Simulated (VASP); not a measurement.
# AlFe (Pm-3m) in VASP: a series of runs

The runs below take AlFe through single point, with LDA.

All numbers are computed with VASP 6.6.1; they aren't measurements. Logs are shortened: lines on timing, memory, paths and dates and some standing lists are left out, and cuts for length are marked.

**1. The cell of the first run**

The structure is cubic, space group Pm-3m (No. 221). Conventional cell: a = 2.811 Å, b = 2.811 Å, c = 2.811 Å, α = 90.00°, β = 90.00°, γ = 90.00°. Within 3.2 Å of Fe (site symmetry m-3m) lie 8 Al at 2.43 Å and 6 Fe at 2.81 Å. Within 3.2 Å of Al (site symmetry m-3m) lie 8 Fe at 2.43 Å and 6 Al at 2.81 Å.

**2. Single point, LDA**

Contents of INCAR:

```
SYSTEM = AlFe
PREC     = Accurate       ! precision mode
ENCUT    = 600            ! plane-wave cutoff, eV
EDIFF    = 1E-6           ! SCF threshold, eV
ISMEAR   = 0              ! smearing method
SIGMA    = 0.1            ! smearing width, eV
LREAL    = .False.        ! projectors in reciprocal space
LASPH    = .True.         ! aspherical terms in the spheres
NELM     = 120            ! most SCF steps
ALGO     = Normal         ! electronic algorithm
ISIF     = 2              ! what is computed and relaxed
LWAVE    = .False.        ! write WAVECAR
LCHARG   = .False.        ! write CHGCAR
GGA      = CA             ! functional
NBANDS   = 12             ! bands
GGA_COMPAT= .False.
```

Contents of KPOINTS:

```
regular mesh
0
Gamma
  14 14 14
  0 0 0
```

Contents of POSCAR:

```
AlFe
1.0
    2.8110703915      0.0000000000      0.0000000000
    0.0000000000      2.8110703915      0.0000000000
    0.0000000000      0.0000000000      2.8110703915
Fe Al
1 1
Direct
    0.0000000000      0.0000000000      0.0000000000
    0.5000000000      0.5000000000      0.5000000000
```

Potentials or basis: VASP PAW LDA potentials, release 64 (Fe, Al).

The run is started by

```
$ cat potpaw_LDA.64/Fe/POTCAR potpaw_LDA.64/Al/POTCAR > POTCAR
$ mpirun -np 1 vasp_std > vasp.out
```

OUTCAR:

```text
SYSTEM = AlFe
   PREC = Accurate
   ENCUT = 600
   EDIFF = 1E-6
   ISMEAR = 0
   LREAL = .False.
   LASPH = .True.
   NELM = 120
   ISIF = 2
   GGA = CA

 ion  position               nearest neighbor table
   1  0.000  0.000  0.000-   2 2.43   2 2.43   2 2.43   2 2.43   2 2.43   2 2.43   2 2.43   2 2.43

   2  0.500  0.500  0.500-   1 2.43   1 2.43   1 2.43   1 2.43   1 2.43   1 2.43   1 2.43   1 2.43

  LATTYP: Found a simple cubic cell.
 ALAT       =     2.8110703915

  Lattice vectors:

 A1 = (   2.8110703915,   0.0000000000,   0.0000000000)
 A2 = (   0.0000000000,   2.8110703915,   0.0000000000)
 A3 = (   0.0000000000,   0.0000000000,   2.8110703915)

Analysis of symmetry for initial positions (statically):
=====================================================================
 Subroutine PRICEL returns:
 Original cell was already a primitive cell.

 Routine SETGRP: Setting up the symmetry group for a
 simple cubic supercell.

 Subroutine GETGRP returns: Found 48 space group operations
 (whereof 48 operations were pure point group operations)
 out of a pool of 48 trial point group operations.

The static configuration has the point symmetry O_h .

Analysis of symmetry for dynamics (positions and initial velocities):
=====================================================================
 Subroutine PRICEL returns:
 Original cell was already a primitive cell.

 Routine SETGRP: Setting up the symmetry group for a
 simple cubic supercell.

 Subroutine GETGRP returns: Found 48 space group operations
 (whereof 48 operations were pure point group operations)
 out of a pool of 48 trial point group operations.

The dynamic configuration has the point symmetry O_h .

 Subroutine INISYM returns: Found 48 space group operations
 (whereof 48 operations are pure point group operations),
 and found     1 'primitive' translations

----------------------------------------------------------------------------------------

                                     Primitive cell

  volume of cell :      22.2134

  direct lattice vectors                    reciprocal lattice vectors
     2.811070391  0.000000000  0.000000000     0.355736378  0.000000000  0.000000000
     0.000000000  2.811070391  0.000000000     0.000000000  0.355736378  0.000000000
     0.000000000  0.000000000  2.811070391     0.000000000  0.000000000  0.355736378

  length of vectors
     2.811070391  2.811070391  2.811070391     0.355736378  0.355736378  0.355736378

  position of ions in fractional coordinates (direct lattice)
[... 84 lines left out ...]
   NFREE  =      0    steps in history (QN), initial steepest desc. (CG)
   ISIF   =      2    stress and relaxation
   ISYM   =      2    0-nonsym 1-usesym 2-fastsym
   POTIM  = 0.5000    time-step for ionic-motion
   TEBEG  =    0.0;   TEEND  =   0.0 temperature during run
   PSTRESS=    0.0 pullay stress
   NELECT =      11.0000    total number of electrons
   NUPDOWN=      -1.0000    fix difference up-down
   EMIN   =  10.00;   EMAX   =-10.00  energy-range for DOS
   EFERMI =   0.00;   METHOD = LEGACY
   ISMEAR =     0;   SIGMA  =   0.10  broadening in eV -4-tet -1-fermi 0-gaus
   EFERMI_NEDOS =   21; number of points for ismear=-14 and -15
   IALGO  =     38    algorithm
   IMIX   =      4    mixing-type and parameters
     AMIX     =   0.40;   BMIX     =  1.00
     AMIX_MAG =   1.60;   BMIX_MAG =  1.00
  volume/ion in A,a.u.               =      11.11        74.95
  Fermi-wavevector in a.u.,A,eV,Ry     =   1.295192  2.447557 22.824061  1.677521
  Thomas-Fermi vector in A             =   2.426727
   LORBIT       =      0    0 simple, 1 ext, 2 COOP (PROOUT), +10 PAW based schemes
   GGA     = CA    functional components
   LHFCALC =     F    Hartree Fock is set to
   AEXX    =    0.0000 exact exchange contribution
   IVDW    =     0    specifies the selected vdW correction
   LEPSILON=     F    determine dielectric tensor
   LRPA    =     F    only Hartree local field effects (RPA)
 non-spin polarized calculation
 Gauss-broadening in eV      SIGMA  =   0.10
  energy-cutoff  :      600.00
  volume of cell :       22.21
 maximum number of plane-waves:       768
 NGX is ok and might be reduce to    24

 number of electron      11.0000006 magnetization

 Free energy of the ion-electron system (eV)
  ---------------------------------------------------
  ext. energy  EPLUGINS =         0.00000000
  ---------------------------------------------------
  free energy    TOTEN  =       -14.31792715 eV

  energy without entropy =      -14.30488046  energy(sigma->0) =      -14.31140381

 E-fermi :   8.3841     XC(G=0): -12.6975

 val. band max:        8.3791500384   @ k =   0.2857   0.1429   0.0714
 cond. band min:       8.3945782877   @ k =   0.4286   0.2857   0.2143
 fundamental gap:      0.0154282493
 Fermi energy:         8.3841432445

 k-point     1 :       0.0000    0.0000    0.0000
  band No.  band energies     occupation
      1      -2.2045      2.00000
      2       5.9247      2.00000
      3       5.9247      2.00000
      4       8.5793      0.00578
      5       8.5793      0.00578
      6       8.5793      0.00578
      7      15.2774      0.00000
      8      15.2774      0.00000
      9      15.2774      0.00000
     10      18.3038      0.00000
     11      18.3038      0.00000
     12      25.4320      0.00000
[... 331 lines left out ...]
 k-point    24 :       0.3571    0.2143    0.0000
  band No.  band energies     occupation
      1       0.9673      2.00000
      2       4.8698      2.00000
      3       6.4861      2.00000
      4       7.3093      2.00000
      5       7.7503      2.00000
      6       8.2733      1.88312
      7      10.2323      0.00000
      8      14.0945      0.00000
      9      17.8373      0.00000
     10      19.3472      0.00000
     11      21.6525      0.00000
     12      24.0503      0.00000

 [... further k-points ...]
[... 5 lines left out ...]
  --------------------------------------------------------------------------------------
  -------------------------------------------------------------------------------------
  Total        0.0657727      0.0657727      0.0657727      0.0000000     -0.0000000      0.0000000
  in kB        4.7439582      4.7439582      4.7439582      0.0000000     -0.0000000      0.0000000
  external PRESSURE =       4.7439582 kB  Pullay stress =       0.0000000 kB

 VOLUME and BASIS-vectors are now :
 -----------------------------------------------------------------------------
  energy-cutoff  :      600.00
  volume of cell :       22.21
      direct lattice vectors                 reciprocal lattice vectors
     2.811070391  0.000000000  0.000000000     0.355736378  0.000000000  0.000000000
     0.000000000  2.811070391  0.000000000     0.000000000  0.355736378  0.000000000
     0.000000000  0.000000000  2.811070391     0.000000000  0.000000000  0.355736378

 POSITION                                       TOTAL-FORCE (eV/Angst)
 -----------------------------------------------------------------------------------
      0.00000      0.00000      0.00000         0.000000      0.000000      0.000000
      1.40554      1.40554      1.40554         0.000000      0.000000      0.000000
 -----------------------------------------------------------------------------------
    total drift:                                0.000000      0.000000      0.000000

  FREE ENERGIE OF THE ION-ELECTRON SYSTEM (eV)
  ---------------------------------------------------
  free  energy   TOTEN  =       -14.3179271513 eV

  energy  without entropy=      -14.3048804602  energy(sigma->0) =      -14.31140381
```

stdout:

```text
POSCAR found type information on POSCAR FeAl
 POSCAR found :  2 types and       2 ions
 scaLAPACK will be used
 LDA part: xc-table for (Slater(with rela. corr.)+CA(PZ))
 , standard interpolation
 POSCAR, INCAR and KPOINTS ok, starting setup
 FFT: planning ... GRIDC
 FFT: planning ... GRID_SOFT
 FFT: planning ... GRID
 WAVECAR not read
 entering main loop
```

Run time: 23 s. Hardware: 1 thread of Intel Xeon 8481C, shared host; peak memory 0.16 GiB.

Results:

- Free energy: -14.3179 eV
- Pressure: 0.5 GPa
- Band gap on the k mesh: zero (an odd number of electrons rules out a gap without spin polarisation)

Caveat: the run has no spin polarisation. Spin polarisation is off, so any magnetic state and its effect on volume and gap are missing.

**3. Single point, LDA**

This run uses another cell than the first one, of 11.45 Å³/atom.

Contents of INCAR:

```
SYSTEM = AlFe
  PREC = Accurate
  ENCUT = 600
  EDIFF = 1E-6
  ISMEAR = 0
  SIGMA = 0.1
  LREAL = .False.
  LASPH = .True.
  NELM = 120
  ALGO = Normal
  ISIF = 2
  LWAVE = .False.
  LCHARG = .False.
  GGA = CA
  NBANDS = 12
  GGA_COMPAT = .False.
```

Contents of KPOINTS:

```
regular mesh
0
Gamma
  6 6 6
  0 0 0
```

Contents of POSCAR:

```
AlFe
1.0
    2.8400000000      0.0000000000      0.0000000000
    0.0000000000      2.8400000000      0.0000000000
    0.0000000000      0.0000000000      2.8400000000
Fe Al
1 1
Direct
    0.0000000000      0.0000000000      0.0000000000
    0.5000000000      0.5000000000      0.5000000000
```

Potentials or basis: VASP PAW LDA potentials, release 64 (Fe, Al).

The run is started by

```
$ cat potpaw_LDA.64/Fe/POTCAR potpaw_LDA.64/Al/POTCAR > POTCAR
$ mpirun -np 1 vasp_std > vasp.out
```

Run time: 4.1 s. Hardware: 1 thread of Intel Xeon 8481C, shared host; peak memory 0.13 GiB.

The run converged. Its results:

```yaml
Free_energy: -14.3153 eV
Pressure: -5.7 GPa
Band_gap_on_the_k_mesh: zero (an odd number of electrons rules out a gap without spin polarisation)
```

Levels at points of the mesh, in eV from the Fermi level:
| k point | band 1 | band 2 | band 3 | band 4 | band 5 | band 6 | band 7 | band 8 | band 9 | band 10 |
| --- | --- | --- | --- | --- | --- | --- | --- | --- | --- | --- |
| (0.00, 0.00, 0.00) | -10.44 | -2.35 | -2.35 | 0.18 | 0.18 | 0.18 | 6.67 | 6.67 | 6.67 | 9.74 |
| (0.50, 0.00, 0.00) | -6.14 | -5.97 | -1.66 | -0.87 | -0.87 | 0.32 | 1.32 | 8.93 | 11.43 | 11.43 |
| (0.50, 0.50, 0.00) | -4.81 | -2.37 | -1.98 | -1.98 | -0.62 | -0.62 | 0.86 | 3.68 | 4.71 | 13.21 |
| (0.50, 0.50, 0.50) | -3.41 | -3.41 | -3.41 | 0.91 | 0.91 | 3.21 | 3.21 | 3.21 | 4.60 | 6.53 |

Caveat: the k points lie up to 0.37 Å⁻¹ apart, too coarse for converged energies and pressures of a metal; the run has no spin polarisation. Spin polarisation is off, so any magnetic state and its effect on volume and gap are missing.

The gap in the log of VASP goes by the Fermi energy; the results here count the filled bands.